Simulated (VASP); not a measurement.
# InSe2 (P4/nmm) in VASP: notebook, part 2 of 2

VASP 6.6.1. The steps go on from the part before.

### Step 4. Single point, PBE (24.51 Å³/atom)

This run uses another cell than the first one, of 24.51 Å³/atom.

The input, INCAR:

```
SYSTEM = InSe2
ALGO = Normal
EDIFF = 1E-6
ENCUT = 500
GGA = PE
GGA_COMPAT = .False.
ISIF = 2
ISMEAR = 0
LASPH = .True.
LCHARG = .False.
LREAL = .False.
LWAVE = .False.
NBANDS = 34
NELM = 120
PREC = Accurate
SIGMA = 0.15
```

The input, KPOINTS:

```
k-points
0
Gamma
  12 12 6
  0 0 0
```

The input, POSCAR:

```
InSe2
1.0
    3.7481852143      0.0000000000      0.0000000000
    0.0000000000      3.7481852143      0.0000000000
    0.0000000000      0.0000000000     10.4664323925
In Se
2 4
Direct
    0.0000000000      0.5000000000      0.7035891433
    0.5000000000      0.0000000000      0.2964108567
    0.0000000000      0.5000000000      0.3657763741
    0.5000000000      0.0000000000      0.6342236259
    0.0000000000      0.0000000000      0.0000000000
    0.5000000000      0.5000000000      0.0000000000
```

Potentials or basis: VASP PAW PBE potentials, release 64 (In_d, Se).

Command:

```bash
> cat potpaw_PBE.64/In_d/POTCAR potpaw_PBE.64/Se/POTCAR > POTCAR
> mpirun -np 1 vasp_std > vasp.out
```

OUTCAR:

```text
SYSTEM = InSe2
   EDIFF = 1E-6
   ENCUT = 500
   GGA = PE
   ISIF = 2
   ISMEAR = 0
   LASPH = .True.
   LREAL = .False.
   NELM = 120
   PREC = Accurate

 ion  position               nearest neighbor table
   1  0.000  0.500  0.704-   4 2.75   4 2.75   4 2.75   4 2.75
   2  0.500  0.000  0.296-   3 2.75   3 2.75   3 2.75   3 2.75
   3  0.000  0.500  0.366-   2 2.75   2 2.75   2 2.75   2 2.75
   4  0.500  0.000  0.634-   1 2.75   1 2.75   1 2.75   1 2.75
   5  0.000  0.000  0.000-   6 2.65   6 2.65   6 2.65   6 2.65
[... 1099 lines left out ...]
  -------------------------------------------------------------------------------------
  Total        6.4911243      6.4911243     -1.6108844      0.0000000      0.0000000      0.0000000
  in kB       70.7277353     70.7277353    -17.5523072      0.0000000      0.0000000      0.0000000
  external PRESSURE =      41.3010545 kB  Pullay stress =       0.0000000 kB

 VOLUME and BASIS-vectors are now :
 -----------------------------------------------------------------------------
  energy-cutoff  :      500.00
  volume of cell :      147.04
      direct lattice vectors                 reciprocal lattice vectors
     3.748185214  0.000000000  0.000000000     0.266795781  0.000000000  0.000000000
     0.000000000  3.748185214  0.000000000     0.000000000  0.266795781  0.000000000
     0.000000000  0.000000000 10.466432392     0.000000000  0.000000000  0.095543540

 POSITION                                       TOTAL-FORCE (eV/Angst)
 -----------------------------------------------------------------------------------
      0.00000      1.87409      7.36407         0.000000     -0.000000      0.357322
      1.87409      0.00000      3.10236        -0.000000     -0.000000     -0.357322
      0.00000      1.87409      3.82837         0.000000     -0.000000      0.012464
      1.87409      0.00000      6.63806         0.000000     -0.000000     -0.012464
      0.00000      0.00000      0.00000         0.000000     -0.000000      0.000000
      1.87409      1.87409      0.00000         0.000000      0.000000      0.000000
 -----------------------------------------------------------------------------------
    total drift:                                0.000000      0.000000      0.000000

  FREE ENERGIE OF THE ION-ELECTRON SYSTEM (eV)
  ---------------------------------------------------
  free  energy   TOTEN  =       -20.0341011160 eV

  energy  without entropy=      -20.0115810383  energy(sigma->0) =      -20.02284108
```

OSZICAR:

```text
N       E                     dE             d eps       ncg     rms          rms(c)
DAV:   1     0.445953459879E+03    0.44595E+03   -0.21641E+04  7624   0.155E+03
DAV:   2     0.399730134941E+02   -0.40598E+03   -0.38741E+03  7796   0.385E+02
DAV:   3    -0.173338571067E+02   -0.57307E+02   -0.54703E+02  9604   0.149E+02
DAV:   4    -0.204540613992E+02   -0.31202E+01   -0.30781E+01  9258   0.333E+01
DAV:   5    -0.205603144201E+02   -0.10625E+00   -0.10606E+00 10430   0.668E+00    0.832E+00
DAV:   6    -0.200701237743E+02    0.49019E+00   -0.65383E-01 10626   0.133E+01    0.493E+00
DAV:   7    -0.200393907898E+02    0.30733E-01   -0.48423E-01 11196   0.579E+00    0.107E+00
DAV:   8    -0.200334722634E+02    0.59185E-02   -0.76464E-02 11182   0.289E+00    0.576E-01
DAV:   9    -0.200340370568E+02   -0.56479E-03   -0.83057E-03  8496   0.396E-01    0.211E-01
DAV:  10    -0.200340601678E+02   -0.23111E-04   -0.46654E-04 11828   0.271E-01    0.111E-01
DAV:  11    -0.200341053878E+02   -0.45220E-04   -0.18681E-04 10342   0.121E-01    0.367E-02
DAV:  12    -0.200341007725E+02    0.46153E-05   -0.13648E-05 10996   0.265E-02    0.144E-02
DAV:  13    -0.200341011160E+02   -0.34345E-06   -0.36752E-06  7946   0.989E-03
   1 F= -.20034101E+02 E0= -.20022841E+02  d E =-.225201E-01
```

Wall time 8 min (1 thread of Oxide Virtual Turin-like, shared host); peak memory 0.5 GiB.

What came out:

```yaml
Free_energy: -20.0341 eV
Pressure: 4.1 GPa
Largest_force: 0.357 eV/Å
Band_gap_on_the_k_mesh: zero (bands 25 and 26 overlap by 2.40 eV)
```

Forces on the atoms (eV/Å):
```
In   0.000  0.000  0.357
In   0.000  0.000 -0.357
Se   0.000  0.000  0.012
Se   0.000  0.000 -0.012
Se   0.000  0.000  0.000
Se   0.000  0.000  0.000
```

Stress tensor (GPa, compression positive):
```
 7.07  0.00  0.00
 0.00  7.07  0.00
 0.00  0.00 -1.76
```

Levels at points of the mesh, in eV from the Fermi level:
```tsv
k point	band 22	band 23	band 24	band 25	band 26	band 27	band 28	band 29
(0.00, 0.00, 0.00)	-2.18	-2.18	-1.85	0.09	0.57	2.88	3.10	3.53
(0.50, 0.00, 0.00)	-1.90	-1.23	-1.23	-1.14	-1.14	1.16	1.16	2.91
(0.50, 0.50, 0.00)	-3.67	-1.78	-1.78	-1.58	-1.58	2.38	2.38	3.44
(0.00, 0.00, 0.50)	-2.16	-2.16	-1.52	0.08	0.57	1.66	3.51	3.53
(0.50, 0.00, 0.50)	-1.84	-1.27	-1.27	-1.14	-1.14	0.68	0.68	3.20
(0.50, 0.50, 0.50)	-3.61	-1.87	-1.87	-1.73	-1.73	2.81	2.81	4.16
```

Caveat: the stress differs along the axes, from -2 to 7 GPa; spin-orbit coupling is left out, which moves the levels of the heavy elements.

### Step 5. Single point, PBE (20.59 Å³/atom)

This run uses another cell than the first one, of 20.59 Å³/atom.

INCAR, as its differences from that of step 4:

```diff
@@ -9,4 +9,6 @@
 LASPH = .True.
-LCHARG = .False.
+LCHARG = .True.
+LELF = .True.
 LREAL = .False.
+LVHAR = .True.
 LWAVE = .False.
```

KPOINTS is that of step 4.

POSCAR, as its differences from that of step 4:

```diff
@@ -2,5 +2,5 @@
 1.0
-    3.7481852143      0.0000000000      0.0000000000
-    0.0000000000      3.7481852143      0.0000000000
-    0.0000000000      0.0000000000     10.4664323925
+    3.7124104594      0.0000000000      0.0000000000
+    0.0000000000      3.7124104594      0.0000000000
+    0.0000000000      0.0000000000      8.9621300901
 In Se
```

Potentials or basis: VASP PAW PBE potentials, release 64 (In_d, Se).

Command:

```bash
> cat potpaw_PBE.64/In_d/POTCAR potpaw_PBE.64/Se/POTCAR > POTCAR
> mpirun -np 1 vasp_std > vasp.out
```

OUTCAR:

```text
SYSTEM = InSe2
   EDIFF = 1E-6
   ENCUT = 500
   GGA = PE
   ISIF = 2
   ISMEAR = 0
   LASPH = .True.
   LREAL = .False.
   NELM = 120
   PREC = Accurate

 ion  position               nearest neighbor table
   1  0.000  0.500  0.704-   4 2.70   4 2.70   4 2.70   4 2.70   3 3.03   5 3.24   6 3.24   6 3.24
                             5 3.24
   2  0.500  0.000  0.296-   3 2.70   3 2.70   3 2.70   3 2.70   4 3.03   6 3.24   6 3.24   5 3.24
                             5 3.24
   3  0.000  0.500  0.366-   2 2.70   2 2.70   2 2.70   2 2.70   1 3.03
   4  0.500  0.000  0.634-   1 2.70   1 2.70   1 2.70   1 2.70   2 3.03
   5  0.000  0.000  0.000-   6 2.63   6 2.63   6 2.63   6 2.63   2 3.24   2 3.24   1 3.24   1 3.24

   6  0.500  0.500  0.000-   5 2.63   5 2.63   5 2.63   5 2.63   2 3.24   1 3.24   1 3.24   2 3.24

  LATTYP: Found a simple tetragonal cell.
 ALAT       =     3.7124104594
 C/A-ratio  =     2.4141000000

  Lattice vectors:

 A1 = (   3.7124104594,   0.0000000000,   0.0000000000)
 A2 = (   0.0000000000,   3.7124104594,   0.0000000000)
 A3 = (   0.0000000000,   0.0000000000,   8.9621300901)

Analysis of symmetry for initial positions (statically):
=====================================================================
 Subroutine PRICEL returns:
 Original cell was already a primitive cell.

 Routine SETGRP: Setting up the symmetry group for a
 simple tetragonal supercell.

 Subroutine GETGRP returns: Found 16 space group operations
 (whereof  8 operations were pure point group operations)
 out of a pool of 16 trial point group operations.

The static configuration has the point symmetry D_2d.
 The point group associated with its full space group is D_4h.

Analysis of symmetry for dynamics (positions and initial velocities):
=====================================================================
 Subroutine PRICEL returns:
 Original cell was already a primitive cell.

 Routine SETGRP: Setting up the symmetry group for a
 simple tetragonal supercell.

 Subroutine GETGRP returns: Found 16 space group operations
 (whereof  8 operations were pure point group operations)
 out of a pool of 16 trial point group operations.

The dynamic configuration has the point symmetry D_2d.
 The point group associated with its full space group is D_4h.

 Subroutine INISYM returns: Found 16 space group operations
 (whereof  8 operations are pure point group operations),
 and found     1 'primitive' translations

----------------------------------------------------------------------------------------

                                     Primitive cell

  volume of cell :     123.5160

  direct lattice vectors                    reciprocal lattice vectors
     3.712410459  0.000000000  0.000000000     0.269366766  0.000000000  0.000000000
     0.000000000  3.712410459  0.000000000     0.000000000  0.269366766  0.000000000
     0.000000000  0.000000000  8.962130090     0.000000000  0.000000000  0.111580616

  length of vectors
     3.712410459  3.712410459  8.962130090     0.269366766  0.269366766  0.111580616

  position of ions in fractional coordinates (direct lattice)
     0.000000000  0.500000000  0.703589143
     0.500000000  0.000000000  0.296410857
     0.000000000  0.500000000  0.365776374
     0.500000000  0.000000000  0.634223626
[... 41 lines left out ...]
  0.083333  0.000000  0.000000      4.000000
  0.166667  0.000000  0.000000      4.000000
  0.250000  0.000000  0.000000      4.000000
  0.333333  0.000000  0.000000      4.000000
  0.416667  0.000000  0.000000      4.000000
[... 16 lines left out ...]
  0.333333  0.333333  0.000000      4.000000
  0.416667  0.333333  0.000000      8.000000
 [... further k-points ...]
   k-points           NKPTS =    112   k-points in BZ     NKDIM =    112   number of bands    NBANDS=     34
   number of dos      NEDOS =    301   number of ions     NIONS =      6
   total plane-waves  NPLWV =  54880
   dimension x,y,z NGX =    28 NGY =   28 NGZ =   70
   dimension x,y,z NGXF=    56 NGYF=   56 NGZF=  140
   ions per type =               2   4
   NGX,Y,Z   is equivalent  to a cutoff of  12.54, 12.54, 12.98 a.u.
   NGXF,Y,Z  is equivalent  to a cutoff of  25.08, 25.08, 25.97 a.u.
 SYSTEM =  InSe2
   PREC   = accura    normal or accurate (medium, high low for compatibility)
   ISTART =      0    job   : 0-new  1-cont  2-samecut
   ICHARG =      2    charge: 1-file 2-atom 10-const
   ISPIN  =      1    spin polarized calculation?
   LNONCOLLINEAR =      F non collinear calculations
   LSORBIT =      F    spin-orbit coupling
   LASPH  =      T    aspherical Exc in radial PAW
   ENCUT  =  500.0 eV  36.75 Ry    6.06 a.u.   6.77  6.77 16.34*2*pi/ulx,y,z
   NELM   =    120;   NELMIN=  2; NELMDL= -5     # of ELM steps
   EDIFF  = 0.1E-05   stopping-criterion for ELM
   LREAL  =      F    real-space projection
   EDIFFG = 0.1E-04   stopping-criterion for IOM
   NSW    =      0    number of steps for IOM
   IBRION =     -1    ionic relax: 0-MD 1-quasi-New 2-CG
   NFREE  =      0    steps in history (QN), initial steepest desc. (CG)
   ISIF   =      2    stress and relaxation
   ISYM   =      2    0-nonsym 1-usesym 2-fastsym
   POTIM  = 0.5000    time-step for ionic-motion
   TEBEG  =    0.0;   TEEND  =   0.0 temperature during run
   PSTRESS=    0.0 pullay stress
   NELECT =      50.0000    total number of electrons
   NUPDOWN=      -1.0000    fix difference up-down
   EMIN   =  10.00;   EMAX   =-10.00  energy-range for DOS
   EFERMI =   0.00;   METHOD = LEGACY
   ISMEAR =     0;   SIGMA  =   0.15  broadening in eV -4-tet -1-fermi 0-gaus
   EFERMI_NEDOS =   21; number of points for ismear=-14 and -15
   IALGO  =     38    algorithm
   IMIX   =      4    mixing-type and parameters
     AMIX     =   0.40;   BMIX     =  1.00
     AMIX_MAG =   1.60;   BMIX_MAG =  1.00
  volume/ion in A,a.u.               =      20.59       138.92
  Fermi-wavevector in a.u.,A,eV,Ry     =   1.211036  2.288526 19.954420  1.466608
  Thomas-Fermi vector in A             =   2.346564
   LORBIT       =      0    0 simple, 1 ext, 2 COOP (PROOUT), +10 PAW based schemes
   GGA     = PE    functional components
   LHFCALC =     F    Hartree Fock is set to
   AEXX    =    0.0000 exact exchange contribution
   IVDW    =     0    specifies the selected vdW correction
   LEPSILON=     F    determine dielectric tensor
   LRPA    =     F    only Hartree local field effects (RPA)
 non-spin polarized calculation
 Gauss-broadening in eV      SIGMA  =   0.15
  energy-cutoff  :      500.00
  volume of cell :      123.52
 maximum number of plane-waves:      3176
 NGX is ok and might be reduce to    28

 number of electron      50.0000018 magnetization

 Free energy of the ion-electron system (eV)
  ---------------------------------------------------
  ext. energy  EPLUGINS =         0.00000000
  ---------------------------------------------------
  free energy    TOTEN  =       -19.55015964 eV

  energy without entropy =      -19.53640771  energy(sigma->0) =      -19.54328367

 E-fermi :   7.0349     XC(G=0): -10.6728

 val. band max:        7.0130327760   @ k =   0.3333   0.2500   0.3333
 cond. band min:       7.0349238020   @ k =   0.0833   0.0833   0.5000
 fundamental gap:      0.0218910260
 Fermi energy:         7.0349082236

 k-point     1 :       0.0000    0.0000    0.0000
  band No.  band energies     occupation
      1      -9.1930      2.00000
      2      -8.1002      2.00000
      3      -8.0685      2.00000
      4      -7.6930      2.00000
      5      -7.6850      2.00000
      6      -7.5958      2.00000
[... 877 lines left out ...]
     33      13.7358      0.00000
     34      14.7351      0.00000

 [... further k-points ...]

------------------------ aborting loop because EDIFF is reached ----------------------------------------

  FORCE on cell =-STRESS in cart. coord.  units (eV):
  Direction    XX          YY          ZZ          XY          YZ          ZX
  --------------------------------------------------------------------------------------
  -------------------------------------------------------------------------------------
  Total       11.6838335     11.6838335      7.0631394      0.0000000      0.0000000      0.0000000
  in kB      151.5558558    151.5558558     91.6189138      0.0000000      0.0000000      0.0000000
  external PRESSURE =     131.5768752 kB  Pullay stress =       0.0000000 kB

 VOLUME and BASIS-vectors are now :
 -----------------------------------------------------------------------------
  energy-cutoff  :      500.00
  volume of cell :      123.52
      direct lattice vectors                 reciprocal lattice vectors
     3.712410459  0.000000000  0.000000000     0.269366766  0.000000000  0.000000000
     0.000000000  3.712410459  0.000000000     0.000000000  0.269366766  0.000000000
     0.000000000  0.000000000  8.962130090     0.000000000  0.000000000  0.111580616

 POSITION                                       TOTAL-FORCE (eV/Angst)
 -----------------------------------------------------------------------------------
      0.00000      1.85621      6.30566        -0.000000      0.000000      0.318099
      1.85621      0.00000      2.65647         0.000000      0.000000     -0.318099
      0.00000      1.85621      3.27814         0.000000      0.000000      0.172472
      1.85621      0.00000      5.68399        -0.000000      0.000000     -0.172472
      0.00000      0.00000      0.00000        -0.000000     -0.000000     -0.000000
      1.85621      1.85621      0.00000        -0.000000      0.000000     -0.000000
 -----------------------------------------------------------------------------------
    total drift:                                0.000000      0.000000      0.000000

  FREE ENERGIE OF THE ION-ELECTRON SYSTEM (eV)
  ---------------------------------------------------
  free  energy   TOTEN  =       -19.5501596361 eV

  energy  without entropy=      -19.5364077101  energy(sigma->0) =      -19.54328367
```

Wall time 7.6 min (1 thread of Oxide Virtual Turin-like, shared host); peak memory 0.44 GiB.

What came out:

| Item | Value |
| --- | --- |
| Free energy | -19.5502 eV |
| Pressure | 13.2 GPa |
| Largest force | 0.318 eV/Å |
| Band gap on the k mesh | zero (bands 25 and 26 overlap by 2.69 eV) |

Forces on the atoms (eV/Å):
```
In   0.000  0.000  0.318
In   0.000  0.000 -0.318
Se   0.000  0.000  0.172
Se   0.000  0.000 -0.172
Se   0.000  0.000  0.000
Se   0.000  0.000  0.000
```

Stress tensor (GPa, compression positive):
```
15.16  0.00  0.00
 0.00 15.16  0.00
 0.00  0.00  9.16
```

Caveat: the stress differs along the axes, from 9 to 15 GPa; spin-orbit coupling is left out, which moves the levels of the heavy elements.

### Step 6. The runs side by side

```csv
cell,gap on the mesh (eV),pressure (GPa),largest force (eV/Å)
"a = 3.742, b = 3.742, c = 10.837 Å, 6 atoms",none,3.7,0.32
"a = 4.036, b = 4.036, c = 8.736 Å, 6 atoms",none,-1.0,0.36
"a = 3.748, b = 3.748, c = 10.466 Å, 6 atoms",none,4.1,0.36
"a = 3.712, b = 3.712, c = 8.962 Å, 6 atoms",none,13.2,0.32
```

Alike in all rows: task single point; level PBE; potentials or basis VASP PAW PBE potentials, release 64 (In_d, Se); no spin polarisation; k mesh 12 × 12 × 6; cutoff (eV) 500; smearing gaussian 0.15 eV.

Caveats: spin-orbit coupling is left out, which moves the levels of the heavy elements; the stress differs along the axes, from -2 to 7 GPa (at least some runs); the stress differs along the axes, from -3 to 4 GPa (at least some runs); the stress differs along the axes, from 9 to 15 GPa (at least some runs).

Total energies depend on the potentials used, so only differences within one code and one set of settings carry meaning.

The gap in the log of VASP goes by the Fermi energy; the results here count the filled bands.